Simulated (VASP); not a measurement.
Write the native input for VASP 6.6.1 that does the following.

| Property | Result |
| --- | --- |
| Task | single point |
| Functional | HSE06 |
| Potentials or basis | VASP PAW PBE potentials, release 64 (Sn_d, S) |
| Cutoff | 400 eV |
| k mesh | 6 × 6 × 4 |
| Occupations | gaussian, width 0.01 eV |
| Spin | no spin polarisation |
| Dipole correction | no |
| Grid for exact exchange (PRECFOCK) | Normal |
| Further INCAR settings | ALGO = Normal; EDIFF = 1e-06; NBANDS = 20 |
| Share of exact exchange | 0.25 |
| Screening parameter | 0.2079 1/Å |

Crystal: SnS2.

```
Sn S
1.0
     3.77058    0.00000    0.00000
    -1.88529    3.26542    0.00000
     0.00000    0.00000    5.80847
Sn S
1 2
Direct
  0.00000 0.00000 0.00000
  0.33333 0.66667 0.24546
  0.66667 0.33333 0.75454
```

This cell differs from its parent crystal: epitaxial xy strain +3.0%.

One way to write it, as run:

POSCAR

```
SnS2
1.0
    3.7705774507      0.0000000000      0.0000000000
   -1.8852887254      3.2654158593      0.0000000000
    0.0000000000      0.0000000000      5.8084679175
Sn S
1 2
Direct
    0.0000000000      0.0000000000      0.0000000000
    0.3333333333      0.6666666667      0.2454616151
    0.6666666667      0.3333333333      0.7545383849
```

INCAR.step1

```
SYSTEM = SnS2
ALGO     = Normal         ! electronic algorithm
EDIFF    = 1E-5           ! SCF threshold, eV
ENCUT    = 400            ! plane-wave cutoff, eV
GGA      = PE             ! functional
GGA_COMPAT= .False.      
ISIF     = 2              ! what is computed and relaxed
ISMEAR   = 0              ! smearing method
KPAR     = 4            
LASPH    = .True.         ! aspherical terms in the spheres
LCHARG   = .False.        ! write CHGCAR
LREAL    = .False.        ! projectors in reciprocal space
LWAVE    = .True.         ! write WAVECAR
NBANDS   = 20             ! bands
NELM     = 120            ! most SCF steps
PREC     = Accurate       ! precision mode
SIGMA    = 0.01           ! smearing width, eV
```

INCAR.step2

```
SYSTEM = SnS2
ALGO     = Normal         ! electronic algorithm
EDIFF    = 1E-6           ! SCF threshold, eV
ENCUT    = 400            ! plane-wave cutoff, eV
GGA      = PE             ! functional
GGA_COMPAT= .False.      
HFSCREEN = 0.2079         ! screening, 1/A
ISIF     = 2              ! what is computed and relaxed
ISMEAR   = 0              ! smearing method
ISTART   = 1            
KPAR     = 4            
LASPH    = .True.         ! aspherical terms in the spheres
LCHARG   = .False.        ! write CHGCAR
LHFCALC  = .True.         ! exact exchange
LREAL    = .False.        ! projectors in reciprocal space
LWAVE    = .False.        ! write WAVECAR
NBANDS   = 20             ! bands
NELM     = 120            ! most SCF steps
PREC     = Accurate       ! precision mode
PRECFOCK = Normal       
SIGMA    = 0.01           ! smearing width, eV
```

KPOINTS

```
k-points
0
Gamma
  6 6 4
  0 0 0
```

Potentials or basis: VASP PAW PBE potentials, release 64 (Sn_d, S).

Command:

```console
$ cat potpaw_PBE.64/Sn_d/POTCAR potpaw_PBE.64/S/POTCAR > POTCAR
$ cp INCAR.step1 INCAR
$ mpirun -np 4 vasp_std > vasp.out
$ cp INCAR.step2 INCAR
$ mpirun -np 4 vasp_std > vasp.out
```

It gave:

```json
{"Pressure": "-3.1 GPa", "Largest force": "0.277 eV/Å", "Band gap on the k mesh": "2.02 eV (least direct gap 2.10 eV)"}
```

Caveat: the cell differs from its parent crystal (epitaxial xy strain +3.0%); the cell stands under tension; the PAW data sets were made with another functional, which shifts forces and pressure a little; spin-orbit coupling is left out, which moves the levels of the heavy elements; this functional lacks dispersion, which binds layers or chains, so the pressure and a relaxed spacing across them are unreliable.

Run time: 32 min on 4 MPI ranks on Oxide Virtual Turin-like Processor (shared host), peak memory 0.26 GiB a rank.
